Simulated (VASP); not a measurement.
# HgTe (Fm-3m) in VASP: notebook

Aim: see how the results for HgTe move with the level of theory and the settings. Levels: PBEsol, LDA, r2SCAN. Tasks: relaxation of cell and atoms, relaxation of the atoms.

Program: VASP 6.6.1. These are calculated values, not measurements. Logs are shortened: lines on timing, memory, paths and dates and some standing lists are left out, and cuts for length are marked.

## 1. The cell of the first run

Symmetry: Fm-3m, No. 225, cubic system. Conventional cell: a = 6.360 Å, b = 6.360 Å, c = 6.360 Å, α = 90.00°, β = 90.00°, γ = 90.00°. Hg (site symmetry m-3m) has 6 Te at 3.18 Å within 4.2 Å. Within 4.2 Å of Te (site symmetry m-3m) lie 6 Hg at 3.18 Å.

## 2. Relaxation of cell and atoms, PBEsol

Input file INCAR:

```
ALGO     = Normal         # electronic algorithm
EDIFF    = 1E-7           # SCF threshold, eV
EDIFFG   = -0.01          # ionic threshold
ENCUT    = 600            # plane-wave cutoff, eV
GGA      = PS             # functional
IBRION   = 2              # ionic algorithm
ISIF     = 3              # what is computed and relaxed
ISMEAR   = -1             # smearing method
LASPH    = T              # aspherical terms in the spheres
LCHARG   = F              # write CHGCAR
LREAL    = F              # projectors in reciprocal space
LWAVE    = F              # write WAVECAR
NELM     = 60             # most SCF steps
NSW      = 80             # ionic steps
PREC     = Accurate       # precision mode
SIGMA    = 0.1            # smearing width, eV
```

Input file KPOINTS:

```
k-points
0
Gamma
  9 9 9
```

Input file POSCAR:

```
HgTe
1.0
    0.0000000000      3.1800000000      3.1800000000
    3.1800000000      0.0000000000      3.1800000000
    3.1800000000      3.1800000000      0.0000000000
Hg Te
1 1
Direct
    0.0000000000      0.0000000000      0.0000000000
    0.5000000000      0.5000000000      0.5000000000
```

Potentials or basis: VASP PAW PBE potentials, release 64 (Hg, Te).

The run is started by

```sh
$ cat potpaw_PBE.64/Hg/POTCAR potpaw_PBE.64/Te/POTCAR > POTCAR
$ mpirun -np 1 vasp_std > vasp.out
```

OUTCAR:

```text
EDIFF = 1E-7
   EDIFFG = -0.01
   ENCUT = 600
   GGA = PS
   IBRION = 2
   ISIF = 3
   ISMEAR = -1
   LASPH = T
   LREAL = F
   NELM = 60
   NSW = 80
   PREC = Accurate

 ion  position               nearest neighbor table
   1  0.000  0.000  0.000-   2 3.18   2 3.18   2 3.18   2 3.18   2 3.18   2 3.18
   2  0.500  0.500  0.500-   1 3.18   1 3.18   1 3.18   1 3.18   1 3.18   1 3.18

  LATTYP: Found a face centered cubic cell.
 ALAT       =     6.3600000000

  Lattice vectors:

 A1 = (   0.0000000000,   3.1800000000,   3.1800000000)
 A2 = (   3.1800000000,   0.0000000000,   3.1800000000)
 A3 = (   3.1800000000,   3.1800000000,   0.0000000000)

Analysis of symmetry for initial positions (statically):
=====================================================================
 Subroutine PRICEL returns:
 Original cell was already a primitive cell.

 Routine SETGRP: Setting up the symmetry group for a
 face centered cubic supercell.

 Subroutine GETGRP returns: Found 48 space group operations
 (whereof 48 operations were pure point group operations)
 out of a pool of 48 trial point group operations.

The static configuration has the point symmetry O_h .

Analysis of symmetry for dynamics (positions and initial velocities):
=====================================================================
 Subroutine PRICEL returns:
 Original cell was already a primitive cell.

 Routine SETGRP: Setting up the symmetry group for a
 face centered cubic supercell.

 Subroutine GETGRP returns: Found 48 space group operations
 (whereof 48 operations were pure point group operations)
 out of a pool of 48 trial point group operations.

The dynamic configuration has the point symmetry O_h .

 Subroutine INISYM returns: Found 48 space group operations
 (whereof 48 operations are pure point group operations),
 and found     1 'primitive' translations

----------------------------------------------------------------------------------------

                                     Primitive cell

  volume of cell :      64.3149

  direct lattice vectors                    reciprocal lattice vectors
     0.000000000  3.180000000  3.180000000    -0.157232704  0.157232704  0.157232704
     3.180000000  0.000000000  3.180000000     0.157232704 -0.157232704  0.157232704
     3.180000000  3.180000000  0.000000000     0.157232704  0.157232704 -0.157232704

  length of vectors
     4.497199128  4.497199128  4.497199128     0.272335033  0.272335033  0.272335033

  position of ions in fractional coordinates (direct lattice)
     0.000000000  0.000000000  0.000000000
     0.500000000  0.500000000  0.500000000

  ion indices of the primitive-cell ions
   primitive index   ion index
                 1           1
                 2           2

----------------------------------------------------------------------------------------

 KPOINTS: k-points

Automatic generation of k-mesh.
 Grid dimensions read from file:
 generate k-points for:    9    9    9

 Generating k-lattice:

  Cartesian coordinates                     Fractional coordinates (reciprocal lattice)
    -0.017470300  0.017470300  0.017470300     0.111111111  0.000000000  0.000000000
     0.017470300 -0.017470300  0.017470300     0.000000000  0.111111111  0.000000000
     0.017470300  0.017470300 -0.017470300     0.000000000  0.000000000  0.111111111

  Length of vectors
     0.030259448  0.030259448  0.030259448

  Shift w.r.t. Gamma in fractional coordinates (k-lattice)
     0.000000000  0.000000000  0.000000000

 Subroutine IBZKPT returns following result:
 ===========================================

 Found     35 irreducible k-points:

 Following reciprocal coordinates:
            Coordinates               Weight
  0.000000  0.000000  0.000000      1.000000
  0.111111  0.000000  0.000000      8.000000
  0.222222  0.000000  0.000000      8.000000
  0.333333  0.000000  0.000000      8.000000
  0.444444  0.000000  0.000000      8.000000
  0.111111  0.111111  0.000000      6.000000
[... 16 lines left out ...]
 -0.333333  0.333333  0.000000     12.000000
  0.444444  0.444444  0.000000      6.000000
 [... further k-points ...]
   k-points           NKPTS =     35   k-points in BZ     NKDIM =     35   number of bands    NBANDS=     13
   number of dos      NEDOS =    301   number of ions     NIONS =      2
   total plane-waves  NPLWV =  46656
   dimension x,y,z NGX =    36 NGY =   36 NGZ =   36
   dimension x,y,z NGXF=    72 NGYF=   72 NGZF=   72
   ions per type =               1   1
   NGX,Y,Z   is equivalent  to a cutoff of  13.31, 13.31, 13.31 a.u.
   NGXF,Y,Z  is equivalent  to a cutoff of  26.62, 26.62, 26.62 a.u.
 SYSTEM =  unknown system
   PREC   = accura    normal or accurate (medium, high low for compatibility)
   ISTART =      0    job   : 0-new  1-cont  2-samecut
   ICHARG =      2    charge: 1-file 2-atom 10-const
   ISPIN  =      1    spin polarized calculation?
   LNONCOLLINEAR =      F non collinear calculations
   LSORBIT =      F    spin-orbit coupling
   LASPH  =      T    aspherical Exc in radial PAW
   ENCUT  =  600.0 eV  44.10 Ry    6.64 a.u.   8.98  8.98  8.98*2*pi/ulx,y,z
   NELM   =     60;   NELMIN=  2; NELMDL= -5     # of ELM steps
   EDIFF  = 0.1E-06   stopping-criterion for ELM
   LREAL  =      F    real-space projection
   EDIFFG = -.1E-01   stopping-criterion for IOM
   NSW    =     80    number of steps for IOM
   IBRION =      2    ionic relax: 0-MD 1-quasi-New 2-CG
   NFREE  =      1    steps in history (QN), initial steepest desc. (CG)
   ISIF   =      3    stress and relaxation
   ISYM   =      2    0-nonsym 1-usesym 2-fastsym
   POTIM  = 0.5000    time-step for ionic-motion
   TEBEG  =    0.0;   TEEND  =   0.0 temperature during run
   PSTRESS=    0.0 pullay stress
   NELECT =      18.0000    total number of electrons
   NUPDOWN=      -1.0000    fix difference up-down
   EMIN   =  10.00;   EMAX   =-10.00  energy-range for DOS
   EFERMI =   0.00;   METHOD = LEGACY
   ISMEAR =    -1;   SIGMA  =   0.10  broadening in eV -4-tet -1-fermi 0-gaus
   EFERMI_NEDOS =   21; number of points for ismear=-14 and -15
   IALGO  =     38    algorithm
   IMIX   =      4    mixing-type and parameters
     AMIX     =   0.40;   BMIX     =  1.00
     AMIX_MAG =   1.60;   BMIX_MAG =  1.00
  volume/ion in A,a.u.               =      32.16       217.01
  Fermi-wavevector in a.u.,A,eV,Ry     =   1.070850  2.023613 15.602062  1.146719
  Thomas-Fermi vector in A             =   2.206572
   LORBIT       =      0    0 simple, 1 ext, 2 COOP (PROOUT), +10 PAW based schemes
   GGA     = PS    functional components
   LHFCALC =     F    Hartree Fock is set to
   AEXX    =    0.0000 exact exchange contribution
   IVDW    =     0    specifies the selected vdW correction
   LEPSILON=     F    determine dielectric tensor
   LRPA    =     F    only Hartree local field effects (RPA)
 conjugate gradient relaxation of ions
 non-spin polarized calculation
  energy-cutoff  :      600.00
  volume of cell :       64.31
 maximum number of plane-waves:      2168
   NGX = 17   NGY = 17   NGZ = 17

--------------------------------------- Ionic step        1  -------------------------------------------

 number of electron      17.9999998 magnetization

 Free energy of the ion-electron system (eV)
  ---------------------------------------------------
  ext. energy  EPLUGINS =         0.00000000
  ---------------------------------------------------
  free energy    TOTEN  =        -4.00053959 eV

  energy without entropy =       -3.96262253  energy(sigma->0) =       -3.98158106

 E-fermi :   2.9221     XC(G=0):  -9.4598

 val. band max:        2.9143885018   @ k =  -0.4444   0.1111   0.0000
 cond. band min:       3.0383392439   @ k =  -0.2222   0.1111   0.0000
 fundamental gap:      0.1239507421
 Fermi energy:         2.9220932332

 k-point     1 :       0.0000    0.0000    0.0000
  band No.  band energies     occupation
      1      -8.3502      2.00000
      2      -3.3221      2.00000
      3      -3.3221      2.00000
      4      -3.2700      2.00000
      5      -3.2700      2.00000
      6      -3.2700      2.00000
      7       1.4834      2.00000
      8       2.3954      1.98974
      9       2.3954      1.98974
     10       2.3954      1.98974
     11      10.3488      0.00000
     12      10.3495      0.00000
     13      10.3579      0.00000

 k-point     2 :       0.1111    0.0000    0.0000
  band No.  band energies     occupation
      1      -8.2674      2.00000
      2      -3.3496      2.00000
      3      -3.3496      2.00000
      4      -3.2785      2.00000
      5      -3.2588      2.00000
      6      -3.2588      2.00000
      7       0.5495      2.00000
      8       2.4662      1.97927
      9       2.4662      1.97927
     10       3.2902      0.04915
     11       9.0659      0.00000
[... 412 lines left out ...]
 POSITION                                       TOTAL-FORCE (eV/Angst)
 -----------------------------------------------------------------------------------
      2.98694      0.00000      2.98694        -0.000000      0.000000      0.000000
      2.98694      2.98694      2.98694         0.000000     -0.000000     -0.000000
 -----------------------------------------------------------------------------------
    total drift:                                0.000000      0.000000      0.000000

  FREE ENERGIE OF THE ION-ELECTRON SYSTEM (eV)
  ---------------------------------------------------
  free  energy   TOTEN  =        -4.2304632897 eV

  energy  without entropy=       -4.2047822891  energy(sigma->0) =       -4.21762279

--------------------------------------- Ionic step        3  -------------------------------------------

 number of electron      18.0000003 magnetization

 Free energy of the ion-electron system (eV)
  ---------------------------------------------------
  ext. energy  EPLUGINS =         0.00000000
  ---------------------------------------------------
  free energy    TOTEN  =        -4.23445572 eV

  energy without entropy =       -4.20776888  energy(sigma->0) =       -4.22111230

 E-fermi :   4.7337     XC(G=0): -10.2497

 val. band max:        4.7256116844   @ k =   0.3333   0.0000   0.0000
 cond. band min:       4.7613467455   @ k =  -0.4444   0.1111   0.0000
 fundamental gap:      0.0357350610
 Fermi energy:         4.7336579087

 k-point     1 :       0.0000    0.0000    0.0000
  band No.  band energies     occupation
      1      -7.6443      2.00000
      2      -2.1184      2.00000
      3      -2.1184      2.00000
      4      -2.0552      2.00000
      5      -2.0552      2.00000
      6      -2.0552      2.00000
      7       3.8860      1.99958
      8       3.9626      1.99910
      9       3.9626      1.99910
     10       3.9626      1.99910
     11      12.3493      0.00000
     12      12.3493      0.00000
     13      12.3493      0.00000

 k-point     2 :       0.1111    0.0000    0.0000
  band No.  band energies     occupation
      1      -7.5281      2.00000
      2      -2.1642      2.00000
      3      -2.1642      2.00000
      4      -2.0726      2.00000
      5      -2.0371      2.00000
      6      -2.0371      2.00000
      7       2.2892      2.00000
      8       4.0710      1.99735
      9       4.0710      1.99735
     10       5.4839      0.00110
     11      10.9520      0.00000
[... 376 lines left out ...]
 POSITION                                       TOTAL-FORCE (eV/Angst)
 -----------------------------------------------------------------------------------
      0.00000      0.00000      0.00000         0.000000      0.000000     -0.000000
      3.00645      3.00645      3.00645        -0.000000     -0.000000      0.000000
 -----------------------------------------------------------------------------------
    total drift:                               -0.000000      0.000000      0.000000

  FREE ENERGIE OF THE ION-ELECTRON SYSTEM (eV)
  ---------------------------------------------------
  free  energy   TOTEN  =        -4.2344557223 eV

  energy  without entropy=       -4.2077688760  energy(sigma->0) =       -4.22111230

 reached required accuracy - stopping structural energy minimisation
```

Run time: 32 s. Hardware: 1 thread of Intel Xeon 6975P-C (Granite Rapids), shared host; peak memory 0.23 GiB.

Results:

| Quantity | Value |
| --- | --- |
| Free energy | -4.2345 eV |
| Relaxed volume | 27.17 Å³/atom |
| Relaxed cell | a = 4.252 Å, b = 4.252 Å, c = 4.252 Å, α = 60.00°, β = 60.00°, γ = 60.00° |
| Space group after relaxing (to 0.1 Å) | Fm-3m (No. 225) |
| Energy gained by relaxing | 117.0 meV/atom |
| Ionic steps | 3 |
| Pressure after relaxing | 0.0 GPa |
| Band gap on the k mesh | zero (bands 9 and 10 overlap by 2.71 eV) |

The path:
| step | energy change (eV) | largest force (eV/Å) | pressure (GPa) | volume (Å³) |
| --- | --- | --- | --- | --- |
| 1 | 0.0000 | 0.0000 | -6.27 | 64.31 |
| 2 | -0.2299 | 0.0000 | 1.23 | 53.30 |
| 3 | -0.2339 | 0.0000 | 0.01 | 54.35 |

Final structure:
```
CELL_PARAMETERS angstrom
0.00000 3.00645 3.00645
3.00645 0.00000 3.00645
3.00645 3.00645 0.00000
ATOMIC_POSITIONS crystal
Hg 0.00000 0.00000 0.00000
Te 0.50000 0.50000 0.50000
```

Caveat: the volume moved by over 15 % at a fixed basis, so the end points are rough; the PAW data sets were made with another functional, which shifts forces and pressure a little; spin-orbit coupling is left out, which moves the levels of the heavy elements.

[end of part 1 of 3]

The gap in the log of VASP goes by the Fermi energy; the results here count the filled bands.